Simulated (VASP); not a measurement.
# Be (P6_3/mmc) in VASP: notebook

Runs on Be. Level: LDA. Tasks: single point.

Program: VASP 6.6.1. These are calculated values, not measurements. Logs are shortened: lines on timing, memory, paths and dates and some standing lists are left out, and cuts for length are marked.

## Step 1: The cell of the first run

It takes space group P6_3/mmc (No. 194, hexagonal). Conventional cell: a = 2.231 Å, b = 2.231 Å, c = 3.505 Å, α = 90.00°, β = 90.00°, γ = 120.00°. Within 2.9 Å of Be (site symmetry -6m2) lie 12 Be at 2.18 to 2.23 Å.

## Step 2: Single point, LDA

INCAR reads:

```
ALGO = Normal
EDIFF = 1E-6
ENCUT = 600
GGA_COMPAT = False
ISIF = 2
ISMEAR = -1
LASPH = True
LCHARG = False
LREAL = False
LWAVE = False
NBANDS = 9
NELM = 120
PREC = Accurate
SIGMA = 0.05
```

KPOINTS reads:

```
k-points
0
Gamma
  20 20 12
```

POSCAR reads:

```
Be
1.0
    2.2307041757      0.0000000000      0.0000000000
   -1.1153520879      1.9318464845      0.0000000000
    0.0000000000      0.0000000000      3.5054661012
Be
2
Direct
    0.3333333333      0.6666666667      0.2500000000
    0.6666666667      0.3333333333      0.7500000000
```

Potentials or basis: VASP PAW LDA potentials, release 64 (Be).

Started as:

```console
cat potpaw_LDA.64/Be/POTCAR > POTCAR
mpirun -np 1 vasp_std > vasp.out
```

OUTCAR:

```text
EDIFF = 1E-6
   ENCUT = 600
   ISIF = 2
   ISMEAR = -1
   LASPH = True
   LREAL = False
   NELM = 120
   PREC = Accurate

 ion  position               nearest neighbor table
   1  0.333  0.667  0.250-   2 2.18   2 2.18   2 2.18   2 2.18   2 2.18   2 2.18
   2  0.667  0.333  0.750-   1 2.18   1 2.18   1 2.18   1 2.18   1 2.18   1 2.18

  LATTYP: Found a hexagonal cell.
 ALAT       =     2.2307041757
 C/A-ratio  =     1.5714616664

  Lattice vectors:

 A1 = (   2.2307041757,   0.0000000000,   0.0000000000)
 A2 = (  -1.1153520879,   1.9318464845,   0.0000000000)
 A3 = (   0.0000000000,   0.0000000000,   3.5054661012)

Analysis of symmetry for initial positions (statically):
=====================================================================
 Subroutine PRICEL returns:
 Original cell was already a primitive cell.

 Routine SETGRP: Setting up the symmetry group for a
 hexagonal supercell.

 Subroutine GETGRP returns: Found 24 space group operations
 (whereof 12 operations were pure point group operations)
 out of a pool of 24 trial point group operations.

The static configuration has the point symmetry D_3d.
 The point group associated with its full space group is D_6h.

Analysis of symmetry for dynamics (positions and initial velocities):
=====================================================================
 Subroutine PRICEL returns:
 Original cell was already a primitive cell.

 Routine SETGRP: Setting up the symmetry group for a
 hexagonal supercell.

 Subroutine GETGRP returns: Found 24 space group operations
 (whereof 12 operations were pure point group operations)
 out of a pool of 24 trial point group operations.

The dynamic configuration has the point symmetry D_3d.
 The point group associated with its full space group is D_6h.

 Subroutine INISYM returns: Found 24 space group operations
 (whereof 12 operations are pure point group operations),
 and found     1 'primitive' translations

----------------------------------------------------------------------------------------

                                     Primitive cell

  volume of cell :      15.1064

  direct lattice vectors                    reciprocal lattice vectors
     2.230704176  0.000000000  0.000000000     0.448288935  0.258819738  0.000000000
    -1.115352088  1.931846485  0.000000000     0.000000000  0.517639475  0.000000000
     0.000000000  0.000000000  3.505466101     0.000000000  0.000000000  0.285268769

  length of vectors
     2.230704176  2.230704176  3.505466101     0.517639475  0.517639475  0.285268769

  position of ions in fractional coordinates (direct lattice)
     0.333333333  0.666666667  0.250000000
     0.666666667  0.333333333  0.750000000

  ion indices of the primitive-cell ions
   primitive index   ion index
                 1           1
                 2           2

----------------------------------------------------------------------------------------

 KPOINTS: k-points

Automatic generation of k-mesh.
 Grid dimensions read from file:
 generate k-points for:   20   20   12

 Generating k-lattice:

  Cartesian coordinates                     Fractional coordinates (reciprocal lattice)
     0.022414447  0.012940987  0.000000000     0.050000000 -0.000000000  0.000000000
     0.000000000  0.025881974  0.000000000     0.000000000  0.050000000  0.000000000
     0.000000000  0.000000000  0.023772397     0.000000000  0.000000000  0.083333333

  Length of vectors
     0.025881974  0.025881974  0.023772397

  Shift w.r.t. Gamma in fractional coordinates (k-lattice)
     0.000000000  0.000000000  0.000000000

 Subroutine IBZKPT returns following result:
 ===========================================

 Found    308 irreducible k-points:

 Following reciprocal coordinates:
            Coordinates               Weight
  0.000000  0.000000  0.000000      1.000000
  0.050000  0.000000  0.000000      6.000000
  0.100000  0.000000  0.000000      6.000000
  0.150000  0.000000  0.000000      6.000000
  0.200000  0.000000  0.000000      6.000000
  0.250000 -0.000000  0.000000      6.000000
[... 16 lines left out ...]
  0.200000  0.100000  0.000000     12.000000
  0.250000  0.100000  0.000000     12.000000
 [... further k-points ...]
   k-points           NKPTS =    308   k-points in BZ     NKDIM =    308   number of bands    NBANDS=      9
   number of dos      NEDOS =    301   number of ions     NIONS =      2
   total plane-waves  NPLWV =   9072
   dimension x,y,z NGX =    18 NGY =   18 NGZ =   28
   dimension x,y,z NGXF=    36 NGYF=   36 NGZF=   56
   ions per type =               2
   NGX,Y,Z   is equivalent  to a cutoff of  13.41, 13.41, 13.28 a.u.
   NGXF,Y,Z  is equivalent  to a cutoff of  26.83, 26.83, 26.56 a.u.
 SYSTEM =  unknown system
   PREC   = accura    normal or accurate (medium, high low for compatibility)
   ISTART =      0    job   : 0-new  1-cont  2-samecut
   ICHARG =      2    charge: 1-file 2-atom 10-const
   ISPIN  =      1    spin polarized calculation?
   LNONCOLLINEAR =      F non collinear calculations
   LSORBIT =      F    spin-orbit coupling
   LASPH  =      T    aspherical Exc in radial PAW
   ENCUT  =  600.0 eV  44.10 Ry    6.64 a.u.   4.46  4.46  7.00*2*pi/ulx,y,z
   NELM   =    120;   NELMIN=  2; NELMDL= -5     # of ELM steps
   EDIFF  = 0.1E-05   stopping-criterion for ELM
   LREAL  =      F    real-space projection
   EDIFFG = 0.1E-04   stopping-criterion for IOM
   NSW    =      0    number of steps for IOM
   IBRION =     -1    ionic relax: 0-MD 1-quasi-New 2-CG
   NFREE  =      0    steps in history (QN), initial steepest desc. (CG)
   ISIF   =      2    stress and relaxation
   ISYM   =      2    0-nonsym 1-usesym 2-fastsym
   POTIM  = 0.5000    time-step for ionic-motion
   TEBEG  =    0.0;   TEEND  =   0.0 temperature during run
   PSTRESS=    0.0 pullay stress
   NELECT =       4.0000    total number of electrons
   NUPDOWN=      -1.0000    fix difference up-down
   EMIN   =  10.00;   EMAX   =-10.00  energy-range for DOS
   EFERMI =   0.00;   METHOD = LEGACY
   ISMEAR =    -1;   SIGMA  =   0.05  broadening in eV -4-tet -1-fermi 0-gaus
   EFERMI_NEDOS =   21; number of points for ismear=-14 and -15
   IALGO  =     38    algorithm
   IMIX   =      4    mixing-type and parameters
     AMIX     =   0.40;   BMIX     =  1.00
     AMIX_MAG =   1.60;   BMIX_MAG =  1.00
  volume/ion in A,a.u.               =       7.55        50.97
  Fermi-wavevector in a.u.,A,eV,Ry     =   1.051255  1.986584 15.036300  1.105137
  Thomas-Fermi vector in A             =   2.186291
   LORBIT       =      0    0 simple, 1 ext, 2 COOP (PROOUT), +10 PAW based schemes
   GGA     = CA    functional components
   LHFCALC =     F    Hartree Fock is set to
   AEXX    =    0.0000 exact exchange contribution
   IVDW    =     0    specifies the selected vdW correction
   LEPSILON=     F    determine dielectric tensor
   LRPA    =     F    only Hartree local field effects (RPA)
 non-spin polarized calculation
  energy-cutoff  :      600.00
  volume of cell :       15.11
 maximum number of plane-waves:       527
 NGX is ok and might be reduce to    18

 number of electron       4.0000000 magnetization

 Free energy of the ion-electron system (eV)
  ---------------------------------------------------
  ext. energy  EPLUGINS =         0.00000000
  ---------------------------------------------------
  free energy    TOTEN  =        -8.41958674 eV

  energy without entropy =       -8.41835724  energy(sigma->0) =       -8.41897199

 E-fermi :   7.0440     XC(G=0): -10.7724

 val. band max:        7.0380691152   @ k =   0.2500   0.2000   0.0833
 cond. band min:       7.0591835876   @ k =   0.3000   0.2000   0.0000
 fundamental gap:      0.0211144724
 Fermi energy:         7.0440280309

 k-point     1 :       0.0000    0.0000    0.0000
  band No.  band energies     occupation
      1      -4.3023      2.00000
      2       2.5590      2.00000
      3       8.5697      0.00000
      4      23.4131      0.00000
      5      23.4131      0.00000
      6      26.3509      0.00000
      7      26.3509      0.00000
      8      28.5210      0.00000
      9      35.1151      0.00000

 k-point     2 :       0.0500    0.0000    0.0000
  band No.  band energies     occupation
      1      -4.2306      2.00000
      2       2.6558      2.00000
      3       8.5843      0.00000
      4      22.8219      0.00000
      5      22.9456      0.00000
      6      26.3685      0.00000
      7      26.6012      0.00000
      8      28.3829      0.00000
      9      33.7557      0.00000

 k-point     3 :       0.1000    0.0000    0.0000
  band No.  band energies     occupation
      1      -4.0155      2.00000
      2       2.9460      2.00000
      3       8.6243      0.00000
      4      21.3235      0.00000
      5      21.9586      0.00000
      6      26.3647      0.00000
      7      26.9062      0.00000
      8      27.9146      0.00000
      9      31.8053      0.00000

 k-point     4 :       0.1500    0.0000    0.0000
  band No.  band energies     occupation
      1      -3.6566      2.00000
      2       3.4289      2.00000
      3       8.6738      0.00000
      4      19.3950      0.00000
      5      20.8672      0.00000
      6      26.2168      0.00000
      7      26.8743      0.00000
      8      26.9719      0.00000
      9      29.8007      0.00000
[... 205 lines left out ...]
 k-point    22 :       0.1500    0.1000    0.0000
  band No.  band energies     occupation
      1      -2.9368      2.00000
      2       4.3911      2.00000
      3       8.7382      0.00000
      4      16.9759      0.00000
      5      18.6017      0.00000
      6      25.1121      0.00000
      7      25.5295      0.00000
      8      25.8931      0.00000
      9      30.1668      0.00000

 k-point    23 :       0.2000    0.1000    0.0000
  band No.  band energies     occupation
      1      -2.2884      2.00000
      2       5.2521      2.00000
      3       8.6727      0.00000
      4      15.1615      0.00000
      5      17.6602      0.00000
      6      23.3121      0.00000
      7      24.3429      0.00000
      8      25.3908      0.00000
      9      29.6296      0.00000

 k-point    24 :       0.2500    0.1000    0.0000
  band No.  band energies     occupation
      1      -1.4970      2.00000
      2       6.2960      2.00000
      3       8.3343      0.00000
      4      13.7510      0.00000
      5      16.8105      0.00000
      6      21.2214      0.00000
      7      23.0074      0.00000
      8      24.9096      0.00000
      9      28.7934      0.00000

 [... further k-points ...]
[... 5 lines left out ...]
  --------------------------------------------------------------------------------------
  -------------------------------------------------------------------------------------
  Total        0.0432444      0.0432444      0.0438405     -0.0000000      0.0000000      0.0000000
  in kB        4.5864889      4.5864889      4.6497073     -0.0000000      0.0000000      0.0000000
  external PRESSURE =       4.6075617 kB  Pullay stress =       0.0000000 kB

 VOLUME and BASIS-vectors are now :
 -----------------------------------------------------------------------------
  energy-cutoff  :      600.00
  volume of cell :       15.11
      direct lattice vectors                 reciprocal lattice vectors
     2.230704176  0.000000000  0.000000000     0.448288935  0.258819738  0.000000000
    -1.115352088  1.931846485  0.000000000     0.000000000  0.517639475  0.000000000
     0.000000000  0.000000000  3.505466101     0.000000000  0.000000000  0.285268769

 POSITION                                       TOTAL-FORCE (eV/Angst)
 -----------------------------------------------------------------------------------
     -0.00000      1.28790      0.87637         0.000000      0.000000      0.000000
      1.11535      0.64395      2.62910        -0.000000     -0.000000      0.000000
 -----------------------------------------------------------------------------------
    total drift:                                0.000000     -0.000000      0.000000

  FREE ENERGIE OF THE ION-ELECTRON SYSTEM (eV)
  ---------------------------------------------------
  free  energy   TOTEN  =        -8.4195867440 eV

  energy  without entropy=       -8.4183572441  energy(sigma->0) =       -8.41897199
```

Run time: 33 s. Hardware: 1 thread of Intel Xeon (Emerald Rapids), shared host; peak memory 0.15 GiB.

What came out:

- Free energy: -8.4196 eV
- Pressure: 0.5 GPa
- Band gap on the k mesh: zero (bands 2 and 3 overlap by 1.44 eV)

## Step 3: Single point, LDA

INCAR reads:

```
SYSTEM = Be
PREC = Accurate
ENCUT = 600
EDIFF = 1E-6
ISMEAR = -1
SIGMA = 0.05
LREAL = .FALSE.
LASPH = .TRUE.
NELM = 120
ALGO = Normal
ISIF = 2
LWAVE = .FALSE.
LCHARG = .TRUE.
LELF = .TRUE.
LVHAR = .TRUE.
NBANDS = 9
GGA_COMPAT = .FALSE.
```

KPOINTS reads:

```
regular mesh
0
G
  20 20 12
  0 0 0
```

POSCAR is that of step 2.

Potentials or basis: VASP PAW LDA potentials, release 64 (Be).

Started as:

```console
cat potpaw_LDA.64/Be/POTCAR > POTCAR
mpirun -np 1 vasp_std > vasp.out
```

OUTCAR:

```text
SYSTEM = Be
   PREC = Accurate
   ENCUT = 600
   EDIFF = 1E-6
   ISMEAR = -1
   LREAL = .FALSE.
   LASPH = .TRUE.
   NELM = 120
   ISIF = 2

 ion  position               nearest neighbor table
   1  0.333  0.667  0.250-   2 2.18   2 2.18   2 2.18   2 2.18   2 2.18   2 2.18
   2  0.667  0.333  0.750-   1 2.18   1 2.18   1 2.18   1 2.18   1 2.18   1 2.18

  LATTYP: Found a hexagonal cell.
 ALAT       =     2.2307041757
 C/A-ratio  =     1.5714616664

  Lattice vectors:

 A1 = (   2.2307041757,   0.0000000000,   0.0000000000)
 A2 = (  -1.1153520879,   1.9318464845,   0.0000000000)
 A3 = (   0.0000000000,   0.0000000000,   3.5054661012)

Analysis of symmetry for initial positions (statically):
=====================================================================
 Subroutine PRICEL returns:
 Original cell was already a primitive cell.

 Routine SETGRP: Setting up the symmetry group for a
 hexagonal supercell.

 Subroutine GETGRP returns: Found 24 space group operations
 (whereof 12 operations were pure point group operations)
 out of a pool of 24 trial point group operations.

The static configuration has the point symmetry D_3d.
 The point group associated with its full space group is D_6h.
[... 163 lines left out ...]

 val. band max:        7.0380691152   @ k =   0.2500   0.2000   0.0833
 cond. band min:       7.0591835876   @ k =   0.3000   0.2000   0.0000
 fundamental gap:      0.0211144724
 Fermi energy:         7.0440280309

 k-point     1 :       0.0000    0.0000    0.0000
  band No.  band energies     occupation
      1      -4.3023      2.00000
      2       2.5590      2.00000
      3       8.5697      0.00000
      4      23.4131      0.00000
      5      23.4131      0.00000
      6      26.3509      0.00000
      7      26.3509      0.00000
      8      28.5210      0.00000
      9      35.1151      0.00000
[... 265 lines left out ...]
 k-point    24 :       0.2500    0.1000    0.0000
  band No.  band energies     occupation
      1      -1.4970      2.00000
      2       6.2960      2.00000
      3       8.3343      0.00000
      4      13.7510      0.00000
      5      16.8105      0.00000
      6      21.2214      0.00000
      7      23.0074      0.00000
      8      24.9096      0.00000
      9      28.7934      0.00000

 [... further k-points ...]
[... 5 lines left out ...]
  --------------------------------------------------------------------------------------
  -------------------------------------------------------------------------------------
  Total        0.0432444      0.0432444      0.0438405     -0.0000000      0.0000000      0.0000000
  in kB        4.5864889      4.5864889      4.6497073     -0.0000000      0.0000000      0.0000000
  external PRESSURE =       4.6075617 kB  Pullay stress =       0.0000000 kB

 VOLUME and BASIS-vectors are now :
 -----------------------------------------------------------------------------
  energy-cutoff  :      600.00
  volume of cell :       15.11
      direct lattice vectors                 reciprocal lattice vectors
     2.230704176  0.000000000  0.000000000     0.448288935  0.258819738  0.000000000
    -1.115352088  1.931846485  0.000000000     0.000000000  0.517639475  0.000000000
     0.000000000  0.000000000  3.505466101     0.000000000  0.000000000  0.285268769

 POSITION                                       TOTAL-FORCE (eV/Angst)
 -----------------------------------------------------------------------------------
     -0.00000      1.28790      0.87637         0.000000      0.000000      0.000000
      1.11535      0.64395      2.62910        -0.000000     -0.000000      0.000000
 -----------------------------------------------------------------------------------
    total drift:                                0.000000     -0.000000      0.000000

  FREE ENERGIE OF THE ION-ELECTRON SYSTEM (eV)
  ---------------------------------------------------
  free  energy   TOTEN  =        -8.4195867440 eV

  energy  without entropy=       -8.4183572441  energy(sigma->0) =       -8.41897199
```

Run time: 30 s. Hardware: 1 thread of Intel Xeon 8481C, shared host; peak memory 0.15 GiB.

What came out:

```yaml
Free_energy: -8.4196 eV
Pressure: 0.5 GPa
Band_gap_on_the_k_mesh: zero (bands 2 and 3 overlap by 1.44 eV)
```

The gap in the log of VASP goes by the Fermi energy; the results here count the filled bands.